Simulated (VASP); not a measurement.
Here is a VASP 6.6.1 calculation.

The input INCAR:

```
PREC = Accurate
ENCUT = 520
EDIFF = 1E-6
ISMEAR = 0
SIGMA = 0.1
LREAL = F
LASPH = T
NELM = 100
ALGO = Normal
ISIF = 2
LWAVE = F
LCHARG = F
LDIPOL = T
IDIPOL = 3
DIPOL = 0.5 0.5 0.323
GGA = PE
IBRION = 2
NSW = 36
EDIFFG = -0.025
KPAR = 4
```

The input KPOINTS:

```
Automatic mesh
0
Gamma
  6 6 1
```

File POSCAR:

```
Cu12O
1.0
    5.1332392722      0.0000000000      0.0000000000
   -2.5666196361      4.4455156134      0.0000000000
    0.0000000000      0.0000000000     19.6236279128
Cu O
12 1
Selective dynamics
Direct
    0.3333333333      0.1666666667      0.2038359073  F F F
    0.3333333333      0.6666666667      0.2038359073  F F F
    0.8333333333      0.1666666667      0.2038359073  F F F
    0.8333333333      0.6666666667      0.2038359073  F F F
    0.1666666667      0.3333333333      0.3089002473  F F F
    0.1666666667      0.8333333333      0.3089002473  F F F
    0.6666666667      0.3333333333      0.3089002473  F F F
    0.6666666667      0.8333333333      0.3089002473  F F F
    0.0000000000      0.0000000000      0.4139717665  F F F
    0.0000000000      0.5000000000      0.4139717665  F F F
    0.5000000000      0.0000000000      0.4139717665  F F F
    0.5000000000      0.5000000000      0.4139717665  F F F
    0.0833333333      0.1666666667      0.4918098360  F F T
```

Potentials or basis: VASP PAW PBE potentials, release 64 (Cu, O).

The run is started by

```console
$ cat potpaw_PBE.64/Cu/POTCAR potpaw_PBE.64/O/POTCAR > POTCAR
$ mpirun -np 4 vasp_std > vasp.out
```

**Question.** What does it give for the energy gained by relaxing?

**Answer.** 0.6 meV/atom.

**Question.** Estimate the band gap on the k mesh.

**Answer.** Zero (bands 69 and 70 overlap by 0.37 eV).

Step by step:
```
step  energy change (eV)  largest force on free atoms (eV/Å)  pressure (GPa)
   1              0.0000                              0.6142           -0.41
   2             -0.0082                              0.0455           -0.58
   3             -0.0082                              0.0015           -0.56
```

With open d or f shells a metallic result of PBE can be an artefact of self-interaction; +U or a hybrid may open a gap.

Time and hardware: the PBE relaxation behind this (13 atoms in its input) took 9.4 min of wall time on 4 MPI ranks of AMD EPYC 9R45 (Zen 5). The host was shared with other jobs.
